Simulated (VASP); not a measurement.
# Ni (Im-3m) in VASP: a series of runs, part 2 of 2

VASP 6.6.1. Earlier steps stand in the parts before.

## Step 5: Single point, r2SCAN

This run uses another cell than the first one, of 10.47 Å³/atom, 0.962 times its volume.

POSCAR

```
Ni
1.0
   -1.3779765466      1.3779765466      1.3779765466
    1.3779765466     -1.3779765466      1.3779765466
    1.3779765466      1.3779765466     -1.3779765466
Ni
1
Direct
    0.0000000000      0.0000000000      0.0000000000
```

INCAR.step1

```
  ALGO = Normal
  EDIFF = 1E-4
  ENCUT = 520
  GGA = PE
  ISMEAR = -1
  LASPH = True
  LCHARG = False
  LREAL = False
  LWAVE = True
  NBANDS = 11
  NELM = 100
  PREC = Accurate
  SIGMA = 0.1
```

INCAR.step2

```
  ALGO = Normal
  EDIFF = 1E-6
  ENCUT = 520
  ISIF = 2
  ISMEAR = -1
  ISTART = 1
  LASPH = True
  LCHARG = False
  LMIXTAU = True
  LREAL = False
  LWAVE = False
  METAGGA = R2SCAN
  NBANDS = 11
  NELM = 100
  PREC = Accurate
  SIGMA = 0.1
```

KPOINTS

```
k-points
0
Gamma
  26 26 26
```

Potentials or basis: VASP PAW PBE potentials, release 64 (Ni).

Launch:

```sh
> cat potpaw_PBE.64/Ni/POTCAR > POTCAR
> cp INCAR.step1 INCAR
> mpirun -np 1 vasp_std > vasp.out
> cp INCAR.step2 INCAR
> mpirun -np 1 vasp_std > vasp.out
```

OUTCAR:

```text
EDIFF = 1E-6
   ENCUT = 520
   ISIF = 2
   ISMEAR = -1
   ISTART = 1
   LASPH = True
   LREAL = False
   METAGGA = R2SCAN
   NELM = 100
   PREC = Accurate

 ion  position               nearest neighbor table
   1  0.000  0.000  0.000-

  LATTYP: Found a body centered cubic cell.
 ALAT       =     2.7559530932

  Lattice vectors:

 A1 = (  -1.3779765466,   1.3779765466,   1.3779765466)
 A2 = (   1.3779765466,  -1.3779765466,   1.3779765466)
 A3 = (   1.3779765466,   1.3779765466,  -1.3779765466)

Analysis of symmetry for initial positions (statically):
=====================================================================
 Subroutine PRICEL returns:
 Original cell was already a primitive cell.

 Routine SETGRP: Setting up the symmetry group for a
 body centered cubic supercell.

 Subroutine GETGRP returns: Found 48 space group operations
 (whereof 48 operations were pure point group operations)
 out of a pool of 48 trial point group operations.

The static configuration has the point symmetry O_h .

Analysis of symmetry for dynamics (positions and initial velocities):
=====================================================================
 Subroutine PRICEL returns:
 Original cell was already a primitive cell.

 Routine SETGRP: Setting up the symmetry group for a
 body centered cubic supercell.

 Subroutine GETGRP returns: Found 48 space group operations
 (whereof 48 operations were pure point group operations)
 out of a pool of 48 trial point group operations.

The dynamic configuration has the point symmetry O_h .

 Subroutine INISYM returns: Found 48 space group operations
 (whereof 48 operations are pure point group operations),
 and found     1 'primitive' translations

[... 107 lines left out ...]
   ISMEAR =    -1;   SIGMA  =   0.10  broadening in eV -4-tet -1-fermi 0-gaus
   EFERMI_NEDOS =   21; number of points for ismear=-14 and -15
   IALGO  =     38    algorithm
   IMIX   =      4    mixing-type and parameters
     AMIX     =   0.40;   BMIX     =  1.00
     AMIX_MAG =   1.60;   BMIX_MAG =  1.00
  volume/ion in A,a.u.               =      10.47        70.63
  Fermi-wavevector in a.u.,A,eV,Ry     =   1.612426  3.047042 35.374007  2.599916
  Thomas-Fermi vector in A             =   2.707658
   LORBIT       =      0    0 simple, 1 ext, 2 COOP (PROOUT), +10 PAW based schemes
   METAGGA = R2SCAN    functional components
   LHFCALC =     F    Hartree Fock is set to
   AEXX    =    0.0000 exact exchange contribution
   IVDW    =     0    specifies the selected vdW correction
   LEPSILON=     F    determine dielectric tensor
   LRPA    =     F    only Hartree local field effects (RPA)
 non-spin polarized calculation
  energy-cutoff  :      520.00
  volume of cell :       10.47
 maximum number of plane-waves:       321
 NGX is ok and might be reduce to    18
   NGX =  9   NGY =  9   NGZ =  9

 number of electron      10.0000010 magnetization

 Free energy of the ion-electron system (eV)
  ---------------------------------------------------
  ext. energy  EPLUGINS =         0.00000000
  ---------------------------------------------------
  free energy    TOTEN  =       -11.80642004 eV

  energy without entropy =      -11.74734856  energy(sigma->0) =      -11.77688430

 E-fermi :   9.5210     XC(G=0): -14.6162

 val. band max:        9.5138508136   @ k =  -0.3846   0.4231   0.2692
 cond. band min:       9.5269041330   @ k =   0.5000   0.5000   0.4231
 fundamental gap:      0.0130533195
 Fermi energy:         9.5210141422

 k-point     1 :       0.0000    0.0000    0.0000
  band No.  band energies     occupation
      1       0.0985      2.00000
      2       7.4953      2.00000
      3       7.4953      2.00000
      4       7.4953      2.00000
      5       8.8276      1.99805
      6       8.8276      1.99805
      7      37.5434      0.00000
      8      37.5434      0.00000
      9      37.5434      0.00000
     10      42.8518      0.00000
     11      42.8518      0.00000
[... 309 lines left out ...]
 k-point    24 :       0.3846    0.0385    0.0000
  band No.  band energies     occupation
      1       4.6538      2.00000
      2       6.5515      2.00000
      3       8.3218      1.99999
      4       8.8206      1.99819
      5       9.0704      1.97816
      6       9.8444      0.07579
      7      19.0342      0.00000
      8      29.9860      0.00000
      9      31.6413      0.00000
     10      35.4121      0.00000
     11      39.2660      0.00000

 [... further k-points ...]
[... 5 lines left out ...]
  --------------------------------------------------------------------------------------
  -------------------------------------------------------------------------------------
  Total        0.0349904      0.0349904      0.0349904     -0.0000000     -0.0000000      0.0000000
  in kB        5.3564136      5.3564136      5.3564136     -0.0000000     -0.0000000      0.0000000
  external PRESSURE =       5.3564136 kB  Pullay stress =       0.0000000 kB

 VOLUME and BASIS-vectors are now :
 -----------------------------------------------------------------------------
  energy-cutoff  :      520.00
  volume of cell :       10.47
      direct lattice vectors                 reciprocal lattice vectors
    -1.377976547  1.377976547  1.377976547     0.000000000  0.362850878  0.362850878
     1.377976547 -1.377976547  1.377976547     0.362850878  0.000000000  0.362850878
     1.377976547  1.377976547 -1.377976547     0.362850878  0.362850878  0.000000000

 POSITION                                       TOTAL-FORCE (eV/Angst)
 -----------------------------------------------------------------------------------
      0.00000      0.00000      0.00000        -0.000000     -0.000000      0.000000
 -----------------------------------------------------------------------------------
    total drift:                                0.000000     -0.000000      0.000000

  FREE ENERGIE OF THE ION-ELECTRON SYSTEM (eV)
  ---------------------------------------------------
  free  energy   TOTEN  =       -11.8064200380 eV

  energy  without entropy=      -11.7473485623  energy(sigma->0) =      -11.77688430
```

OSZICAR.step1:

```text
N       E                     dE             d eps       ncg     rms          rms(c)
DAV:   1     0.290124205425E+02    0.29012E+02   -0.49370E+03 11589   0.125E+03
DAV:   2    -0.541342732782E+01   -0.34426E+02   -0.32636E+02 11641   0.174E+02
DAV:   3    -0.636924713602E+01   -0.95582E+00   -0.94434E+00 12489   0.334E+01
DAV:   4    -0.637694393656E+01   -0.76968E-02   -0.76950E-02 12713   0.271E+00
DAV:   5    -0.637710006733E+01   -0.15613E-03   -0.15613E-03 12741   0.366E-01    0.987E+00
DAV:   6    -0.566319799387E+01    0.71390E+00   -0.12776E+01 13285   0.510E+01    0.530E+00
DAV:   7    -0.540196467221E+01    0.26123E+00   -0.20961E+00 13168   0.193E+01    0.192E+00
DAV:   8    -0.538336988101E+01    0.18595E-01   -0.32578E-02 15987   0.183E+00    0.476E-01
DAV:   9    -0.538193491394E+01    0.14350E-02   -0.10331E-03 15701   0.250E-01    0.668E-02
DAV:  10    -0.538195037043E+01   -0.15456E-04   -0.21023E-05  7085   0.320E-02
   1 F= -.53819504E+01 E0= -.53494410E+01  d E =-.650187E-01
```

It took 3.4 min on 1 thread of AMD EPYC 7R43 (Zen 3), shared host; peak memory 0.14 GiB.

What came out:

```
Free energy            : -11.8064 eV
Pressure               : 0.5 GPa
Band gap on the k mesh : zero (band 5 reaches 9.96 eV, above the bottom of band 6 at 8.76 eV)
```

Caveat: the PAW data sets were made with another functional, which shifts forces and pressure a little; the run has no spin polarisation.

## Step 6: Relaxation of cell and atoms, r2SCAN

This run uses another cell than the first one, of 10.94 Å³/atom, 1.005 times its volume.

POSCAR

```
Ni
1.0
   -1.3984527048      1.3984527048      1.3984527048
    1.3984527048     -1.3984527048      1.3984527048
    1.3984527048      1.3984527048     -1.3984527048
Ni
1
Direct
    0.0000000000      0.0000000000      0.0000000000
```

INCAR.step1

```
PREC = Accurate ; ENCUT = 600
ISMEAR = -1 ; SIGMA = 0.1
LREAL = F ; LASPH = T
NELM = 80 ; GGA = PE
ALGO = Normal ; EDIFF = 1E-4
LWAVE = T ; LCHARG = F
```

INCAR.step2

```
PREC = Accurate ; ENCUT = 600
EDIFF = 1E-7 ; ISMEAR = -1
SIGMA = 0.1 ; LREAL = F
LASPH = T ; NELM = 80
ALGO = Normal ; ISIF = 3
LWAVE = F ; LCHARG = F
METAGGA = R2SCAN ; LMIXTAU = T
IBRION = 2 ; NSW = 80
EDIFFG = -0.01 ; ISTART = 1
```

KPOINTS

```
Automatic mesh
0
Gamma
  16 16 16
```

Potentials or basis: VASP PAW PBE potentials, release 64 (Ni).

Launch:

```sh
> cat potpaw_PBE.64/Ni/POTCAR > POTCAR
> cp INCAR.step1 INCAR
> mpirun -np 1 vasp_std > vasp.out
> cp INCAR.step2 INCAR
> mpirun -np 1 vasp_std > vasp.out
```

It took 4 min on 1 thread of AMD EPYC 7R43 (Zen 3), shared host; peak memory 0.11 GiB.

It converged, with:

```
Free energy                            : -11.8064 eV
Relaxed volume                         : 10.49 Å³/atom
Relaxed cell                           : a = 2.388 Å, b = 2.388 Å, c = 2.388 Å, α = 109.47°, β = 109.47°, γ = 109.47°
Space group after relaxing (to 0.05 Å) : Im-3m (No. 229)
Energy gained by relaxing              : 12.7 meV/atom
Ionic steps                            : 3
Pressure after relaxing                : 0.0 GPa
Band gap on the k mesh                 : zero (band 5 reaches 9.92 eV, above the bottom of band 6 at 8.73 eV)
```

The path:
```tsv
step	energy change (eV)	largest force (eV/Å)	pressure (GPa)	volume (Å³)
1	0.0000	0.0000	-8.50	10.94
2	0.0010	0.0000	10.49	10.05
3	-0.0127	0.0000	-0.04	10.49
```

Final structure:
```yaml
crystal:
  lattice:
    - [-1.37883, 1.37883, 1.37883]
    - [1.37883, -1.37883, 1.37883]
    - [1.37883, 1.37883, -1.37883]
  atoms:
    - { symbol: Ni, position: [0.00000, 0.00000, 0.00000] }
```

Levels at points of the mesh, in eV from the Fermi level:
```csv
k point,band 3,band 4,band 5,band 6,band 7,band 8
"(0.00, 0.00, 0.00)",-2.02,-2.02,-0.69,-0.69,28.00,28.00
"(0.50, 0.00, 0.00)",-0.71,-0.52,0.28,0.44,7.31,20.36
"(0.50, 0.50, 0.50)",0.19,0.19,0.19,10.63,10.63,10.63
```

Caveat: the PAW data sets were made with another functional, which shifts forces and pressure a little; the run has no spin polarisation.

## Step 7: Summary

```csv
task,cell,k mesh,cutoff (eV),gap on the mesh (eV),pressure (GPa)
single point,"a = 2.418 Å, angles 109.5°, 1 atom",18 × 18 × 18,520,none,-7.5
single point,"a = 2.449 Å, angles 109.5°, 1 atom",18 × 18 × 18,520,none,-13.8
single point,"a = 2.479 Å, angles 109.5°, 1 atom",18 × 18 × 18,520,none,-18.8
single point,"a = 2.387 Å, angles 109.5°, 1 atom",26 × 26 × 26,520,none,0.5
relaxation of cell and atoms,"relaxed from a = 2.422 Å, angles 109.5°, 1 atom",16 × 16 × 16,600,none,0.0
```

Alike in all rows: level r2SCAN; potentials or basis VASP PAW PBE potentials, release 64 (Ni); no spin polarisation; smearing fermi-dirac 0.1 eV.

Caveats: the PAW data sets were made with another functional, which shifts forces and pressure a little; the run has no spin polarisation.

Total energies depend on the potentials used, so only differences within one code and one set of settings carry meaning.
